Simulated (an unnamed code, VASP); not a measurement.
# One calculation of Ta3N, two programs

```xyz
4
Lattice="3.0322 0.0000 0.0000 -1.5161 2.6260 0.0000 0.0000 0.0000 7.5241" Properties=species:S:1:pos:R:3 pbc="T T T"
Ta    1.5161    0.8753    6.2155
Ta    0.0000    1.7507    1.3087
Ta    0.0000    0.0000    3.7621
N     0.0000    0.0000    0.0000
```

Alike in both runs: functional PBEsol; k mesh 8 × 8 × 3; occupations fermi-dirac, width 0.05 eV; no spin polarisation.

|  | VASP | unnamed code |
| --- | --- | --- |
| version | VASP 6.6.1 | unnamed code |
| potentials or method | VASP PAW PBE potentials, release 64 (Ta_pv, N), cutoff 520 eV | all-electron LAPW, scalar-relativistic |
| task | single point | band structure |

|  | VASP | unnamed code | unnamed code less VASP |
| --- | --- | --- | --- |
| gap on the k mesh at the Fermi level (eV) | none | none | - |
| pressure (GPa) | -7.9 | -8.2 | -0.26 |
| traceless stress, the component that is largest in VASP (GPa) | 0.13 | 0.10 | -0.028 |
| rms of the force components (eV/Å) | 0.149 | 0.170 | +0.0216 |

VASP's potentials were made for PBE, not for PBEsol. Atom by atom the forces differ by 0.022 eV/Å (rms over components). A gap of «none» marks a metal or a gap that the smearing closes. The unnamed code ran all-electron here, and VASP with PAW potentials.

Neither program's run includes spin-orbit coupling. Noted on the unnamed code's run: the k mesh is thin for a metal, which can move the energy by tens of meV per atom.

Cost of the runs:

|  | VASP | unnamed code |
| --- | --- | --- |
| wall time | not given | 44 s |
| run on | 1 core | 2 threads |
| processor | Intel Xeon Platinum 8259CL (Skylake/Cascade Lake) | Arm Neoverse V1 |
| launch command | `mpirun -np 1 vasp_std > vasp.out` | `dft run input.yaml --threads 2 --pin off --max-ram 8192MiB --backend cpu --events-out ev --progress --plain --runs-dir out` |

Each time is that of a single run on a host shared with other jobs, which can slow it. A run may also have computed things that aren't shown. The unnamed code was a development build.
